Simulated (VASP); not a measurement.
# PdPt2Se6 (R-3) in VASP: single point with PBE

Aim: the single point of PdPt2Se6 with PBE.

Everything below comes from runs of VASP 6.6.1. Logs are shortened: lines on timing, memory, paths and dates and some standing lists are left out, and cuts for length are marked.

## (1) The cell of the first run

Symmetry: R-3, No. 148, trigonal system. Conventional cell: a = 6.516 Å, b = 6.516 Å, c = 17.670 Å, α = 90.00°, β = 90.00°, γ = 120.00°. Pd (site symmetry -3) has 6 Se at 2.55 Å within 3.4 Å. Within 3.4 Å of Pt (site symmetry 3) lie 6 Se at 2.55 Å. Within 3.5 Å of Se (site symmetry 1) lie 2 Pt at 2.55 Å and 1 Pd at 2.55 Å and 3 Se at 3.43 Å.

## (2) Single point, PBE

INCAR reads:

```
PREC = Accurate
ENCUT = 500
EDIFF = 1E-6
ISMEAR = 0
SIGMA = 0.1
LREAL = False
LASPH = True
NELM = 120
ALGO = Normal
ISIF = 2
LWAVE = False
LCHARG = False
GGA = PE
NBANDS = 43
GGA_COMPAT = False
```

KPOINTS reads:

```
Automatic mesh
0
Gamma
  3 3 3
```

POSCAR reads:

```
PdPt2Se6
1.0
    3.2580445000      1.8810328700      5.8901521100
   -3.2580445000      1.8810328700      5.8901521100
    0.0000000000     -3.7620657300      5.8901521100
Pd Pt Se
1 2 6
Direct
    0.0000000000      0.0000000000      0.0000000000
    0.3333333300      0.3333333300      0.3333333300
    0.6666666700      0.6666666700      0.6666666700
    0.0751293900      0.7417960600      0.4084627200
    0.4084627200      0.0751293900      0.7417960600
    0.7417960600      0.4084627200      0.0751293900
    0.2582039400      0.5915372800      0.9248706100
    0.5915372800      0.9248706100      0.2582039400
    0.9248706100      0.2582039400      0.5915372800
```

Potentials or basis: VASP PAW PBE potentials, release 64 (Pd, Pt, Se).

The run is started by

```bash
cat potpaw_PBE.64/Pd/POTCAR potpaw_PBE.64/Pt/POTCAR potpaw_PBE.64/Se/POTCAR > POTCAR
mpirun -np 1 vasp_std > vasp.out
```

OUTCAR:

```text
PREC = Accurate
   ENCUT = 500
   EDIFF = 1E-6
   ISMEAR = 0
   LREAL = False
   LASPH = True
   NELM = 120
   ISIF = 2
   GGA = PE

 ion  position               nearest neighbor table
   1  0.000  0.000  0.000-   4 2.55   9 2.55   8 2.55   5 2.55   6 2.55   7 2.55
   2  0.333  0.333  0.333-   7 2.55   9 2.55   8 2.55   5 2.55   6 2.55   4 2.55
   3  0.667  0.667  0.667-   6 2.55   4 2.55   5 2.55   8 2.55   7 2.55   9 2.55
   4  0.075  0.742  0.408-   3 2.55   1 2.55   2 2.55
   5  0.408  0.075  0.742-   3 2.55   1 2.55   2 2.55
   6  0.742  0.408  0.075-   3 2.55   1 2.55   2 2.55
   7  0.258  0.592  0.925-   2 2.55   1 2.55   3 2.55
   8  0.592  0.925  0.258-   2 2.55   1 2.55   3 2.55
   9  0.925  0.258  0.592-   2 2.55   1 2.55   3 2.55

  LATTYP: Found a trigonal (rhomboedric) cell.
 ALAT       =     6.9890650663
 COS(alpha) =     0.5653838589

  Lattice vectors:

 A1 = (   3.2580445000,   1.8810328700,   5.8901521100)
 A2 = (  -3.2580445000,   1.8810328700,   5.8901521100)
 A3 = (   0.0000000000,  -3.7620657300,   5.8901521100)

Analysis of symmetry for initial positions (statically):
=====================================================================
 Subroutine PRICEL returns:
 Original cell was already a primitive cell.

 Routine SETGRP: Setting up the symmetry group for a
 trigonal (rhombohedral) supercell.

 Subroutine GETGRP returns: Found  6 space group operations
 (whereof  6 operations were pure point group operations)
 out of a pool of 12 trial point group operations.

The static configuration has the point symmetry S_6 .

Analysis of symmetry for dynamics (positions and initial velocities):
=====================================================================
 Subroutine PRICEL returns:
 Original cell was already a primitive cell.

 Routine SETGRP: Setting up the symmetry group for a
 trigonal (rhombohedral) supercell.

 Subroutine GETGRP returns: Found  6 space group operations
 (whereof  6 operations were pure point group operations)
 out of a pool of 12 trial point group operations.

The dynamic configuration has the point symmetry S_6 .

 Subroutine INISYM returns: Found  6 space group operations
 (whereof  6 operations are pure point group operations),
 and found     1 'primitive' translations

----------------------------------------------------------------------------------------

                                     Primitive cell

  volume of cell :     216.5864

  direct lattice vectors                    reciprocal lattice vectors
     3.258044500  1.881032870  5.890152110     0.153466289  0.088603804  0.056591634
    -3.258044500  1.881032870  5.890152110    -0.153466289  0.088603804  0.056591634
     0.000000000 -3.762065730  5.890152110     0.000000000 -0.177207607  0.056591634

  length of vectors
     6.989065066  6.989065066  6.989065062     0.186024593  0.186024593  0.186024593

  position of ions in fractional coordinates (direct lattice)
     0.000000000  0.000000000  0.000000000
     0.333333330  0.333333330  0.333333330
     0.666666670  0.666666670  0.666666670
     0.075129390  0.741796060  0.408462720
     0.408462720  0.075129390  0.741796060
     0.741796060  0.408462720  0.075129390
     0.258203940  0.591537280  0.924870610
     0.591537280  0.924870610  0.258203940
     0.924870610  0.258203940  0.591537280

  ion indices of the primitive-cell ions
   primitive index   ion index
                 1           1
                 2           2
                 3           3
                 4           4
                 5           5
                 6           6
                 7           7
                 8           8
                 9           9

----------------------------------------------------------------------------------------

 KPOINTS: Automatic mesh

Automatic generation of k-mesh.
 Grid dimensions read from file:
 generate k-points for:    3    3    3

 Generating k-lattice:

  Cartesian coordinates                     Fractional coordinates (reciprocal lattice)
     0.051155430  0.029534601  0.018863878     0.333333333 -0.000000000 -0.000000000
    -0.051155430  0.029534601  0.018863878    -0.000000000  0.333333333 -0.000000000
     0.000000000 -0.059069202  0.018863878     0.000000000  0.000000000  0.333333333

  Length of vectors
     0.062008198  0.062008198  0.062008198

  Shift w.r.t. Gamma in fractional coordinates (k-lattice)
     0.000000000  0.000000000  0.000000000

 Subroutine IBZKPT returns following result:
 ===========================================

 Found      6 irreducible k-points:

 Following reciprocal coordinates:
            Coordinates               Weight
  0.000000  0.000000  0.000000      1.000000
  0.333333  0.000000  0.000000      6.000000
  0.333333  0.333333  0.000000      6.000000
 -0.333333  0.333333  0.000000      6.000000
  0.333333  0.333333  0.333333      2.000000
 -0.333333  0.333333  0.333333      6.000000
   k-points           NKPTS =      6   k-points in BZ     NKDIM =      6   number of bands    NBANDS=     43
   number of dos      NEDOS =    301   number of ions     NIONS =      9
   total plane-waves  NPLWV = 157464
   dimension x,y,z NGX =    54 NGY =   54 NGZ =   54
   dimension x,y,z NGXF=   108 NGYF=  108 NGZF=  108
   ions per type =               1   2   6
   NGX,Y,Z   is equivalent  to a cutoff of  12.84, 12.84, 12.84 a.u.
   NGXF,Y,Z  is equivalent  to a cutoff of  25.69, 25.69, 25.69 a.u.
 SYSTEM =  unknown system
   PREC   = accura    normal or accurate (medium, high low for compatibility)
   ISTART =      0    job   : 0-new  1-cont  2-samecut
   ICHARG =      2    charge: 1-file 2-atom 10-const
   ISPIN  =      1    spin polarized calculation?
   LNONCOLLINEAR =      F non collinear calculations
   LSORBIT =      F    spin-orbit coupling
   LASPH  =      T    aspherical Exc in radial PAW
   ENCUT  =  500.0 eV  36.75 Ry    6.06 a.u.  12.74 12.74 12.74*2*pi/ulx,y,z
   NELM   =    120;   NELMIN=  2; NELMDL= -5     # of ELM steps
   EDIFF  = 0.1E-05   stopping-criterion for ELM
   LREAL  =      F    real-space projection
   EDIFFG = 0.1E-04   stopping-criterion for IOM
   NSW    =      0    number of steps for IOM
   IBRION =     -1    ionic relax: 0-MD 1-quasi-New 2-CG
   NFREE  =      0    steps in history (QN), initial steepest desc. (CG)
   ISIF   =      2    stress and relaxation
   ISYM   =      2    0-nonsym 1-usesym 2-fastsym
   POTIM  = 0.5000    time-step for ionic-motion
   TEBEG  =    0.0;   TEEND  =   0.0 temperature during run
   PSTRESS=    0.0 pullay stress
   NELECT =      66.0000    total number of electrons
   NUPDOWN=      -1.0000    fix difference up-down
   EMIN   =  10.00;   EMAX   =-10.00  energy-range for DOS
   EFERMI =   0.00;   METHOD = LEGACY
   ISMEAR =     0;   SIGMA  =   0.10  broadening in eV -4-tet -1-fermi 0-gaus
   EFERMI_NEDOS =   21; number of points for ismear=-14 and -15
   IALGO  =     38    algorithm
   IMIX   =      4    mixing-type and parameters
     AMIX     =   0.40;   BMIX     =  1.00
     AMIX_MAG =   1.60;   BMIX_MAG =  1.00
  volume/ion in A,a.u.               =      24.07       162.40
  Fermi-wavevector in a.u.,A,eV,Ry     =   1.101655  2.081827 16.512637  1.213645
  Thomas-Fermi vector in A             =   2.238086
   LORBIT       =      0    0 simple, 1 ext, 2 COOP (PROOUT), +10 PAW based schemes
   GGA     = PE    functional components
   LHFCALC =     F    Hartree Fock is set to
   AEXX    =    0.0000 exact exchange contribution
   IVDW    =     0    specifies the selected vdW correction
   LEPSILON=     F    determine dielectric tensor
   LRPA    =     F    only Hartree local field effects (RPA)
 non-spin polarized calculation
 Gauss-broadening in eV      SIGMA  =   0.10
  energy-cutoff  :      500.00
  volume of cell :      216.59
 maximum number of plane-waves:      5508
 NGX is ok and might be reduce to    54

 number of electron      66.0000005 magnetization

 Free energy of the ion-electron system (eV)
  ---------------------------------------------------
  ext. energy  EPLUGINS =         0.00000000
  ---------------------------------------------------
  free energy    TOTEN  =       -41.54523413 eV

  energy without entropy =      -41.54509307  energy(sigma->0) =      -41.54516360

 E-fermi :   4.3080     XC(G=0):  -9.5987

 val. band max:        4.1209825042   @ k =   0.0000   0.0000   0.0000
 cond. band min:       4.5391223586   @ k =  -0.3333   0.3333   0.0000
 fundamental gap:      0.4181398545
 Fermi energy:         4.3079579466

 k-point     1 :       0.0000    0.0000    0.0000
  band No.  band energies     occupation
      1     -10.2450      2.00000
      2      -8.6997      2.00000
      3      -8.6997      2.00000
      4      -8.6610      2.00000
      5      -8.6610      2.00000
      6      -8.4365      2.00000
[... 35 lines left out ...]
     42       9.7702      0.00000
     43      10.4563      0.00000

 k-point     2 :       0.3333    0.0000    0.0000
  band No.  band energies     occupation
      1      -9.8879      2.00000
      2      -9.0894      2.00000
      3      -8.8216      2.00000
      4      -8.6804      2.00000
      5      -8.6188      2.00000
      6      -8.4979      2.00000
[... 35 lines left out ...]
     42       9.9814      0.00000
     43      10.3594      0.00000

 k-point     3 :       0.3333    0.3333    0.0000
  band No.  band energies     occupation
      1      -9.8447      2.00000
      2      -9.0221      2.00000
      3      -8.7840      2.00000
      4      -8.7341      2.00000
      5      -8.6890      2.00000
      6      -8.5687      2.00000
[... 35 lines left out ...]
     42      10.4703      0.00000
     43      10.5784      0.00000

 k-point     4 :      -0.3333    0.3333    0.0000
  band No.  band energies     occupation
      1      -9.3679      2.00000
      2      -9.3008      2.00000
      3      -9.1893      2.00000
      4      -8.6896      2.00000
      5      -8.6286      2.00000
      6      -8.5522      2.00000
[... 35 lines left out ...]
     42       9.3311      0.00000
     43      10.2031      0.00000

 k-point     5 :       0.3333    0.3333    0.3333
  band No.  band energies     occupation
      1     -10.1236      2.00000
      2      -8.7011      2.00000
      3      -8.7011      2.00000
      4      -8.6685      2.00000
      5      -8.6633      2.00000
      6      -8.6633      2.00000
[... 35 lines left out ...]
     42       9.5186      0.00000
     43      10.3289      0.00000

 k-point     6 :      -0.3333    0.3333    0.3333
  band No.  band energies     occupation
      1      -9.7500      2.00000
      2      -9.1172      2.00000
      3      -8.8023      2.00000
      4      -8.7220      2.00000
      5      -8.7078      2.00000
      6      -8.5830      2.00000
[... 35 lines left out ...]
     42      10.3247      0.00000
     43      10.5890      0.00000

------------------------ aborting loop because EDIFF is reached ----------------------------------------

  FORCE on cell =-STRESS in cart. coord.  units (eV):
  Direction    XX          YY          ZZ          XY          YZ          ZX
  --------------------------------------------------------------------------------------
  -------------------------------------------------------------------------------------
  Total       -1.9054762     -1.9054762     -1.9537822      0.0000000     -0.0000000      0.0000000
  in kB      -14.0955805    -14.0955804    -14.4529193      0.0000000     -0.0000000      0.0000000
  external PRESSURE =     -14.2146934 kB  Pullay stress =       0.0000000 kB

 VOLUME and BASIS-vectors are now :
 -----------------------------------------------------------------------------
  energy-cutoff  :      500.00
  volume of cell :      216.59
      direct lattice vectors                 reciprocal lattice vectors
     3.258044500  1.881032870  5.890152110     0.153466289  0.088603804  0.056591634
    -3.258044500  1.881032870  5.890152110    -0.153466289  0.088603804  0.056591634
     0.000000000 -3.762065730  5.890152110     0.000000000 -0.177207607  0.056591634

 POSITION                                       TOTAL-FORCE (eV/Angst)
 -----------------------------------------------------------------------------------
      0.00000      0.00000      0.00000         0.000000      0.000000      0.000000
      0.00000      0.00000      5.89015         0.000000     -0.000000     -0.009086
      0.00000      0.00000     11.78030         0.000000      0.000000      0.009086
     -2.17203      0.00000      7.21772         0.025951     -0.033425     -0.276197
      1.08601     -1.88103      7.21772         0.015971      0.039186     -0.276197
      1.08601      1.88103      7.21772        -0.041922     -0.005762     -0.276197
     -1.08601     -1.88103     10.45273         0.041922      0.005762      0.276197
     -1.08601      1.88103     10.45273        -0.015971     -0.039186      0.276197
      2.17203     -0.00000     10.45273        -0.025951      0.033425      0.276197
 -----------------------------------------------------------------------------------
    total drift:                                0.000000     -0.000000      0.000000

  FREE ENERGIE OF THE ION-ELECTRON SYSTEM (eV)
  ---------------------------------------------------
  free  energy   TOTEN  =       -41.5452341337 eV

  energy  without entropy=      -41.5450930701  energy(sigma->0) =      -41.54516360
```

It took 2 min on 1 thread of Intel Xeon (Emerald Rapids), shared host; peak memory 0.4 GiB.

What came out:

| Item | Value |
| --- | --- |
| Free energy | -41.5452 eV |
| Pressure | -1.4 GPa |
| Largest force | 0.279 eV/Å |
| Band gap on the k mesh | 0.42 eV (least direct gap 0.71 eV) |

Forces on the atoms (eV/Å):
```
Pd   0.000  0.000  0.000
Pt   0.000  0.000 -0.009
Pt   0.000  0.000  0.009
Se   0.026 -0.033 -0.276
Se   0.016  0.039 -0.276
Se  -0.042 -0.006 -0.276
Se   0.042  0.006  0.276
Se  -0.016 -0.039  0.276
Se  -0.026  0.033  0.276
```

Levels at points of the mesh, in eV from the valence-band top:
| k point | band 29 | band 30 | band 31 | band 32 | band 33 | band 34 | band 35 | band 36 | band 37 | band 38 |
| --- | --- | --- | --- | --- | --- | --- | --- | --- | --- | --- |
| (0.00, 0.00, 0.00) | -1.63 | -1.63 | -0.50 | -0.50 | 0.00 | 1.00 | 1.00 | 1.43 | 1.43 | 1.98 |

Caveat: spin-orbit coupling is left out, which moves the levels of the heavy elements. A k mesh can miss the band edges.
